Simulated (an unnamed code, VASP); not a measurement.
ScAlSbP3 in VASP and in the unnamed code

```
CELL_PARAMETERS angstrom
5.26586 0.00000 0.00000
-2.63293 4.56037 0.00000
0.00000 0.00000 10.35492
ATOMIC_POSITIONS crystal
Sc 0.00000 0.00000 0.00000
Sc 0.00000 0.00000 0.50000
Al 0.66667 0.33333 0.00000
Al 0.33333 0.66667 0.00000
Sb 0.66667 0.33333 0.50000
Sb 0.33333 0.66667 0.50000
P 0.50000 0.50000 0.80778
P 0.50000 0.00000 0.80778
P 0.00000 0.50000 0.80778
P 0.50000 0.50000 0.19222
P 0.50000 0.00000 0.19222
P 0.00000 0.50000 0.19222
```

Change from the starting cell: species swapped into the YFeCo3B type (P6/mmm, No. 191).

Alike in both runs: functional PBE; k mesh 12 × 12 × 4; occupations gaussian, width 0.1 eV; no spin polarisation.

The unnamed code relaxed the structure, and its values are those at the end. VASP's run is a single point on that final structure, the one shown.

```csv
,VASP,unnamed code
version,VASP 6.6.1,unnamed code
potentials or method,"VASP PAW PBE potentials, release 64 (Sc_sv, Al, Sb, P)","scalar-relativistic, plane waves, PAW"
plane-wave cutoff (eV),520,420
valence electrons in the cell,68,88
```

|  | VASP | unnamed code | unnamed code less VASP |
| --- | --- | --- | --- |
| gap on the k mesh at the Fermi level (eV) | none | none | - |
| pressure (GPa) | -0.1 | 0.0 | +0.05 |
| rms of the force components (eV/Å) | 0.005 | 0.002 | -0.0030 |

A gap of «none» marks a metal or a gap that the smearing closes. VASP's potentials hold 68 valence electrons a cell and the unnamed code's 88, so a difference there can come from the potentials and not from the codes.

Neither program's run includes spin-orbit coupling.

How long it took:

- unnamed code: 134 s of wall time on 1 thread of an Intel Xeon 6975P-C (Granite Rapids), started by `dft run input.yaml --threads 1 --pin off --max-ram 2560MiB --backend cpu --events-out ev --progress --plain --runs-dir out`.

Each run was timed once on a host shared with other jobs, which can slow it. The unnamed code's time covers its whole relaxation, of 5 steps. The unnamed code was a development build.
